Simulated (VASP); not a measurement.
# ReAu (P4/mmm) in VASP: relaxation of cell and atoms with LDA

Aim: the relaxation of cell and atoms of ReAu with LDA.

All numbers are computed with VASP 6.6.1; they aren't measurements. Logs are shortened: lines on timing, memory, paths and dates and some standing lists are left out, and cuts for length are marked.

## (1) The cell of the first run

Symmetry: P4/mmm, No. 123, tetragonal system. Conventional cell: a = 2.814 Å, b = 2.814 Å, c = 3.980 Å, α = 90.00°, β = 90.00°, γ = 90.00°. Re (site symmetry 4/mmm) has 4 Re at 2.81 Å and 8 Au at 2.81 Å within 3.7 Å. Au (site symmetry 4/mmm) has 8 Re at 2.81 Å and 4 Au at 2.81 Å within 3.7 Å.

## (2) Relaxation of cell and atoms, LDA

Contents of INCAR:

```
PREC = Accurate
ENCUT = 600
EDIFF = 1E-7
ISMEAR = 0
SIGMA = 0.05
LREAL = False
LASPH = True
NELM = 120
ALGO = Normal
ISIF = 3
LWAVE = False
LCHARG = False
GGA = CA
IBRION = 2
NSW = 80
EDIFFG = -0.01
GGA_COMPAT = False
NELMIN = 4
```

Contents of KPOINTS:

```
regular mesh
0
Gamma
  5 5 5
```

Contents of POSCAR:

```
ReAu
1.0
    3.9800000000      0.0000000000      0.0000000000
    0.0000000000      3.9800000000      0.0000000000
    0.0000000000      0.0000000000      3.9800000000
Re Au
2 2
Direct
    0.0000000000      0.0000000000      0.0000000000
    0.0000000000      0.5000000000      0.5000000000
    0.5000000000      0.0000000000      0.5000000000
    0.5000000000      0.5000000000      0.0000000000
```

Potentials or basis: VASP PAW LDA potentials, release 64 (Re, Au).

On the command line:

```
$ cat potpaw_LDA.64/Re/POTCAR potpaw_LDA.64/Au/POTCAR > POTCAR
$ mpirun -np 1 vasp_std > vasp.out
```

OUTCAR:

```text
PREC = Accurate
   ENCUT = 600
   EDIFF = 1E-7
   ISMEAR = 0
   LREAL = False
   LASPH = True
   NELM = 120
   ISIF = 3
   GGA = CA
   IBRION = 2
   NSW = 80
   EDIFFG = -0.01
   NELMIN = 4

 ion  position               nearest neighbor table
   1  0.000  0.000  0.000-   2 2.81   3 2.81   4 2.81   2 2.81   3 2.81   2 2.81   4 2.81   2 2.81
                             3 2.81   4 2.81   3 2.81   4 2.81
   2  0.000  0.500  0.500-   1 2.81   3 2.81   4 2.81   1 2.81   4 2.81   1 2.81   3 2.81   1 2.81
                             3 2.81   4 2.81   4 2.81   3 2.81
   3  0.500  0.000  0.500-   1 2.81   2 2.81   4 2.81   1 2.81   4 2.81   2 2.81   4 2.81   4 2.81
                             1 2.81   2 2.81   1 2.81   2 2.81
   4  0.500  0.500  0.000-   1 2.81   2 2.81   3 2.81   2 2.81   3 2.81   1 2.81   3 2.81   3 2.81
                             1 2.81   2 2.81   2 2.81   1 2.81

  LATTYP: Found a simple cubic cell.
 ALAT       =     3.9800000000

  Lattice vectors:

 A1 = (   3.9800000000,   0.0000000000,   0.0000000000)
 A2 = (   0.0000000000,   3.9800000000,   0.0000000000)
 A3 = (   0.0000000000,   0.0000000000,   3.9800000000)

Analysis of symmetry for initial positions (statically):
=====================================================================
 Subroutine PRICEL returns following result:

  LATTYP: Found a simple tetragonal cell.
 ALAT       =     2.8142849891
 C/A-ratio  =     1.4142135624

  Lattice vectors:

 A1 = (   0.0000000000,   1.9900000000,  -1.9900000000)
 A2 = (   0.0000000000,   1.9900000000,   1.9900000000)
 A3 = (   3.9800000000,   0.0000000000,   0.0000000000)

   2 primitive cells build up your supercell.

 Routine SETGRP: Setting up the symmetry group for a
 simple cubic supercell.

 Subroutine GETGRP returns: Found 16 space group operations
 (whereof 16 operations were pure point group operations)
 out of a pool of 48 trial point group operations.

The static configuration has the point symmetry D_4h.

Analysis of symmetry for dynamics (positions and initial velocities):
=====================================================================
 Subroutine PRICEL returns following result:

  LATTYP: Found a simple tetragonal cell.
 ALAT       =     2.8142849891
 C/A-ratio  =     1.4142135624

  Lattice vectors:

 A1 = (   0.0000000000,   1.9900000000,  -1.9900000000)
 A2 = (   0.0000000000,   1.9900000000,   1.9900000000)
 A3 = (   3.9800000000,   0.0000000000,   0.0000000000)

   2 primitive cells build up your supercell.

 Routine SETGRP: Setting up the symmetry group for a
 simple cubic supercell.

 Subroutine GETGRP returns: Found 16 space group operations
 (whereof 16 operations were pure point group operations)
 out of a pool of 48 trial point group operations.

The dynamic configuration has the point symmetry D_4h.

 Subroutine INISYM returns: Found 16 space group operations
 (whereof 16 operations are pure point group operations),
 and found     2 'primitive' translations

----------------------------------------------------------------------------------------

                                     Primitive cell

  volume of cell :      31.5224

  direct lattice vectors                    reciprocal lattice vectors
     0.000000000  1.990000000 -1.990000000     0.000000000  0.251256281 -0.251256281
     0.000000000  1.990000000  1.990000000     0.000000000  0.251256281  0.251256281
     3.980000000  0.000000000  0.000000000     0.251256281  0.000000000  0.000000000

  length of vectors
     2.814284989  2.814284989  3.980000000     0.355330041  0.355330041  0.251256281

  position of ions in fractional coordinates (direct lattice)
     0.000000000  0.000000000  0.000000000
     0.500000000  0.500000000  0.500000000

  ion indices of the primitive-cell ions
   primitive index   ion index
                 1           1
                 2           3

----------------------------------------------------------------------------------------

 KPOINTS: regular mesh

Automatic generation of k-mesh.
 Grid dimensions read from file:
 generate k-points for:    5    5    5

 Generating k-lattice:

  Cartesian coordinates                     Fractional coordinates (reciprocal lattice)
     0.050251256  0.000000000  0.000000000     0.200000000  0.000000000  0.000000000
     0.000000000  0.050251256  0.000000000     0.000000000  0.200000000  0.000000000
     0.000000000  0.000000000  0.050251256     0.000000000  0.000000000  0.200000000

  Length of vectors
     0.050251256  0.050251256  0.050251256

  Shift w.r.t. Gamma in fractional coordinates (k-lattice)
     0.000000000  0.000000000  0.000000000

 Subroutine IBZKPT returns following result:
 ===========================================

 Found     18 irreducible k-points:

 Following reciprocal coordinates:
            Coordinates               Weight
  0.000000  0.000000  0.000000      1.000000
  0.200000  0.000000  0.000000      2.000000
  0.000000  0.200000  0.000000      4.000000
  0.400000  0.000000  0.000000      2.000000
  0.000000  0.400000  0.000000      4.000000
  0.200000  0.200000  0.000000      8.000000
[... 10 lines left out ...]
  0.200000  0.400000  0.400000      8.000000
  0.400000  0.400000  0.400000      8.000000
   k-points           NKPTS =     18   k-points in BZ     NKDIM =     18   number of bands    NBANDS=     22
   number of dos      NEDOS =    301   number of ions     NIONS =      4
   total plane-waves  NPLWV =  32768
   dimension x,y,z NGX =    32 NGY =   32 NGZ =   32
   dimension x,y,z NGXF=    64 NGYF=   64 NGZF=   64
   ions per type =               2   2
   NGX,Y,Z   is equivalent  to a cutoff of  13.37, 13.37, 13.37 a.u.
   NGXF,Y,Z  is equivalent  to a cutoff of  26.73, 26.73, 26.73 a.u.
 SYSTEM =  unknown system
   PREC   = accura    normal or accurate (medium, high low for compatibility)
   ISTART =      0    job   : 0-new  1-cont  2-samecut
   ICHARG =      2    charge: 1-file 2-atom 10-const
   ISPIN  =      1    spin polarized calculation?
   LNONCOLLINEAR =      F non collinear calculations
   LSORBIT =      F    spin-orbit coupling
   LASPH  =      T    aspherical Exc in radial PAW
   ENCUT  =  600.0 eV  44.10 Ry    6.64 a.u.   7.95  7.95  7.95*2*pi/ulx,y,z
   NELM   =    120;   NELMIN=  4; NELMDL= -5     # of ELM steps
   EDIFF  = 0.1E-06   stopping-criterion for ELM
   LREAL  =      F    real-space projection
   EDIFFG = -.1E-01   stopping-criterion for IOM
   NSW    =     80    number of steps for IOM
   IBRION =      2    ionic relax: 0-MD 1-quasi-New 2-CG
   NFREE  =      1    steps in history (QN), initial steepest desc. (CG)
   ISIF   =      3    stress and relaxation
   ISYM   =      2    0-nonsym 1-usesym 2-fastsym
   POTIM  = 0.5000    time-step for ionic-motion
   TEBEG  =    0.0;   TEEND  =   0.0 temperature during run
   PSTRESS=    0.0 pullay stress
   NELECT =      36.0000    total number of electrons
   NUPDOWN=      -1.0000    fix difference up-down
   EMIN   =  10.00;   EMAX   =-10.00  energy-range for DOS
   EFERMI =   0.00;   METHOD = LEGACY
   ISMEAR =     0;   SIGMA  =   0.05  broadening in eV -4-tet -1-fermi 0-gaus
   EFERMI_NEDOS =   21; number of points for ismear=-14 and -15
   IALGO  =     38    algorithm
   IMIX   =      4    mixing-type and parameters
     AMIX     =   0.40;   BMIX     =  1.00
     AMIX_MAG =   1.60;   BMIX_MAG =  1.00
  volume/ion in A,a.u.               =      15.76       106.36
  Fermi-wavevector in a.u.,A,eV,Ry     =   1.358186  2.566599 25.098249  1.844669
  Thomas-Fermi vector in A             =   2.485041
   LORBIT       =      0    0 simple, 1 ext, 2 COOP (PROOUT), +10 PAW based schemes
   GGA     = CA    functional components
   LHFCALC =     F    Hartree Fock is set to
   AEXX    =    0.0000 exact exchange contribution
   IVDW    =     0    specifies the selected vdW correction
   LEPSILON=     F    determine dielectric tensor
   LRPA    =     F    only Hartree local field effects (RPA)
 conjugate gradient relaxation of ions
 non-spin polarized calculation
 Gauss-broadening in eV      SIGMA  =   0.05
  energy-cutoff  :      600.00
  volume of cell :       63.04
 maximum number of plane-waves:      2121
 NGX is ok and might be reduce to    32

--------------------------------------- Ionic step        1  -------------------------------------------

 number of electron      36.0000003 magnetization

 Free energy of the ion-electron system (eV)
  ---------------------------------------------------
  ext. energy  EPLUGINS =         0.00000000
  ---------------------------------------------------
  free energy    TOTEN  =       -33.88669946 eV

  energy without entropy =      -33.88176009  energy(sigma->0) =      -33.88422977

------------------------ aborting loop because EDIFF is reached ----------------------------------------

  FORCE on cell =-STRESS in cart. coord.  units (eV):
  Direction    XX          YY          ZZ          XY          YZ          ZX
  --------------------------------------------------------------------------------------
  -------------------------------------------------------------------------------------
  Total       -1.7879246     -4.7565581     -4.7565581      0.0000000      0.0000000      0.0000000
  in kB      -45.4370959   -120.8799226   -120.8799226      0.0000000      0.0000000      0.0000000
  external PRESSURE =     -95.7323137 kB  Pullay stress =       0.0000000 kB
[... 25 lines left out ...]
--------------------------------------- Ionic step        2  -------------------------------------------

 number of electron      35.9999997 magnetization

 E-fermi :  11.7424     XC(G=0): -14.2677

 val. band max:       11.7146593670   @ k =   0.2000   0.4000   0.4000
 cond. band min:      11.7471306330   @ k =   0.0000   0.4000   0.4000
 fundamental gap:      0.0324712660
 Fermi energy:        11.7423975516

 k-point     1 :       0.0000    0.0000    0.0000
  band No.  band energies     occupation
      1      -0.3974      2.00000
      2       2.0934      2.00000
      3       2.4628      2.00000
      4       2.7369      2.00000
      5       2.8889      2.00000
      6       2.9008      2.00000
[... 508 lines left out ...]
  FREE ENERGIE OF THE ION-ELECTRON SYSTEM (eV)
  ---------------------------------------------------
  free  energy   TOTEN  =       -33.9686352802 eV

  energy  without entropy=      -33.9648131082  energy(sigma->0) =      -33.96672419

[... ionic steps 4 to 8 ...]

--------------------------------------- Ionic step        9  -------------------------------------------

 number of electron      36.0000000 magnetization

------------------------ aborting loop because EDIFF is reached ----------------------------------------
[... 71 lines left out ...]
--------------------------------------- Ionic step       11  -------------------------------------------

 number of electron      36.0000000 magnetization

 Free energy of the ion-electron system (eV)
  ---------------------------------------------------
  ext. energy  EPLUGINS =         0.00000000
  ---------------------------------------------------
  free energy    TOTEN  =       -34.01222952 eV

  energy without entropy =      -34.00548614  energy(sigma->0) =      -34.00885783

 E-fermi :   9.8984     XC(G=0): -13.6477

 val. band max:        9.8574355077   @ k =   0.0000   0.4000   0.4000
 cond. band min:       9.9008172892   @ k =   0.4000   0.2000   0.0000
 fundamental gap:      0.0433817815
 Fermi energy:         9.8984284637

 k-point     1 :       0.0000    0.0000    0.0000
  band No.  band energies     occupation
      1      -1.1070      2.00000
      2       1.5081      2.00000
      3       1.7728      2.00000
      4       2.0485      2.00000
      5       2.2272      2.00000
      6       2.2272      2.00000
[... 470 lines left out ...]
  FREE ENERGIE OF THE ION-ELECTRON SYSTEM (eV)
  ---------------------------------------------------
  free  energy   TOTEN  =       -34.0122295160 eV

  energy  without entropy=      -34.0054861448  energy(sigma->0) =      -34.00885783

 reached required accuracy - stopping structural energy minimisation
```

It took 3.3 min on 1 thread of Intel Xeon 8481C, shared host; peak memory 0.19 GiB.

Results:

| Item | Value |
| --- | --- |
| Free energy | -34.0122 eV |
| Relaxed volume | 15.27 Å³/atom |
| Relaxed cell | a = 4.116 Å, b = 3.852 Å, c = 3.852 Å, α = 90.00°, β = 90.00°, γ = 90.00° |
| Space group after relaxing (to 0.1 Å) | P4/mmm (No. 123) |
| Energy gained by relaxing | 31.4 meV/atom |
| Ionic steps | 11 |
| Pressure after relaxing | 0.0 GPa |
| Band gap on the k mesh | zero (bands 18 and 19 overlap by 1.81 eV) |

The path:
```
step  energy change (eV)  largest force (eV/Å)  pressure (GPa)  volume (Å³)
   1              0.0000                0.0000           -9.57        63.04
   2              0.6243                0.0000           42.40        54.81
   3             -0.0819                0.0000            0.50        60.85
   4             -0.0822                0.0000            1.02        60.74
   5             -0.1125                0.0000            0.55        60.88
   6             -0.1243                0.0000            0.41        60.97
   7             -0.1097                0.0000            0.34        61.09
   8             -0.1253                0.0000            0.39        61.01
   9             -0.1254                0.0000            0.38        61.00
  10             -0.1245                0.0000           -1.25        61.33
  11             -0.1255                0.0000            0.00        61.08
```

Final structure:
```
CELL_PARAMETERS angstrom
4.11622 0.00000 0.00000
0.00000 3.85200 0.00000
0.00000 0.00000 3.85200
ATOMIC_POSITIONS crystal
Re 0.00000 0.00000 0.00000
Re 0.00000 0.50000 0.50000
Au 0.50000 0.00000 0.50000
Au 0.50000 0.50000 0.00000
```

Levels at points of the mesh, in eV from the Fermi level:
```csv
k point,band 15,band 16,band 17,band 18,band 19,band 20,band 21,band 22
"(0.00, 0.00, 0.00)",0.32,0.51,0.51,1.49,1.54,1.54,1.67,1.67
```

Caveat: spin-orbit coupling is left out, which moves the levels of the heavy elements.

The gap in the log of VASP goes by the Fermi energy; the results here count the filled bands.